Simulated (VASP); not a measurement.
Input of a VASP 6.6.1 run:

File POSCAR:

```
GaN
1.0
    3.2179975502      0.0000000000      0.0000000000
   -1.6089987751      2.7868676278      0.0000000000
    0.0000000000      0.0000000000      5.2420599219
Ga N
2 2
Direct
    0.3333333333      0.6666666667     -0.0009188653
    0.6666666667      0.3333333333      0.4990811347
    0.3333333333      0.6666666667      0.3759188653
    0.6666666667      0.3333333333      0.8759188653
```

Contents of INCAR.step1:

```
SYSTEM = GaN
PREC = Accurate
ENCUT = 660
ISMEAR = 0
SIGMA = 0.01
LREAL = .FALSE.
LASPH = .TRUE.
NELM = 120
NBANDS = 26
GGA = PE
ALGO = Normal
EDIFF = 1E-5
LWAVE = .TRUE.
LCHARG = .FALSE.
GGA_COMPAT = .FALSE.
```

The input INCAR.step2:

```
SYSTEM = GaN
PREC = Accurate
ENCUT = 660
EDIFF = 1E-6
ISMEAR = 0
SIGMA = 0.01
LREAL = .FALSE.
LASPH = .TRUE.
NELM = 120
ALGO = Normal
ISIF = 2
LWAVE = .FALSE.
LCHARG = .FALSE.
METAGGA = R2SCAN
LMIXTAU = .TRUE.
NBANDS = 26
ISTART = 1
GGA_COMPAT = .FALSE.
```

File KPOINTS:

```
regular mesh
0
G
  7 7 4
  0 0 0
```

Potentials or basis: VASP PAW PBE potentials, release 64 (Ga_d, N).

Command:

```console
$ cat potpaw_PBE.64/Ga_d/POTCAR potpaw_PBE.64/N/POTCAR > POTCAR
$ cp INCAR.step1 INCAR
$ mpirun -np 1 vasp_std > vasp.out
$ cp INCAR.step2 INCAR
$ mpirun -np 1 vasp_std > vasp.out
```

Predict the band gap on the k mesh.

2.11 eV.

What does it give for the pressure?

-5.1 GPa.

Forces on the atoms (eV/Å):
```
Ga   0.000  0.000  0.003
Ga   0.000  0.000  0.003
N    0.000  0.000 -0.003
N    0.000  0.000 -0.003
```

Caveat: the cell stands under tension; the PAW data sets were made with another functional, which shifts forces and pressure a little. r2SCAN opens gaps a little over a GGA but as a rule still falls short of measured ones.

Run time: the r2SCAN single point behind this (4 atoms in its input) took 2.2 min of wall time on one MPI rank of Intel Xeon 8481C. The host was shared with other jobs.
